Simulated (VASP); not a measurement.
Write the native input for VASP 6.6.1 that does the following.

| Item | Value |
| --- | --- |
| Task | single point |
| Functional | LDA |
| Potentials or basis | VASP PAW LDA potentials, release 64 (Ga_d, N) |
| Cutoff | 520 eV |
| k mesh | 10 × 10 × 3 |
| Occupations | gaussian, width 0.05 eV |
| Spin | no spin polarisation |
| Dipole correction | no |
| Further INCAR settings | ALGO = Normal; EDIFF = 1e-06; NBANDS = 46 |

The structure of GaN lies in POSCAR:

```
GaN
1.0
   -3.1799996605      0.0000000000      0.0000000000
   -1.5899998302     -2.7539604900      0.0000000000
   -3.1801586605     -1.8360654587     10.3320000000
Ga N
4 4
Direct
   -0.2708635417     -0.2708635417      0.9062500000
    0.0624864583      0.0624864583      0.4062500000
    0.5624947917      0.5624947917      0.1562500000
    0.2291447917      0.2291447917      0.6562500000
    0.2708302083      0.2708302083      0.0937500000
   -0.0625197917     -0.0625197917      0.5937500000
    0.4374885417      0.4374885417      0.3437500000
    0.1041385417      0.1041385417      0.8437500000
```

These files were run (other wordings do the same):

INCAR

```
SYSTEM = GaN
ALGO = Normal
EDIFF = 1E-6
ENCUT = 520
ISIF = 2
ISMEAR = 0
LASPH = .TRUE.
LCHARG = .FALSE.
LREAL = .FALSE.
LWAVE = .FALSE.
NBANDS = 46
NELM = 60
PREC = Accurate
SIGMA = 0.05
```

KPOINTS

```
k-points
0
G
  10 10 3
  0 0 0
```

Potentials or basis: VASP PAW LDA potentials, release 64 (Ga_d, N).

Launch:

```sh
$ cat potpaw_LDA.64/Ga_d/POTCAR potpaw_LDA.64/N/POTCAR > POTCAR
$ mpirun -np 1 vasp_std > vasp.out
```

Results of the run:

```json
{
  "Pressure": "-4.9 GPa",
  "Largest force": "0.602 eV/Å",
  "Band gap on the k mesh": "1.35 eV"
}
```

Caveat: the cell stands under tension.

It took 6 min on 1 thread of Intel(R) Xeon(R) Platinum 8488C (Sapphire Rapids), with other jobs on the host, peak memory 0.35 GiB.
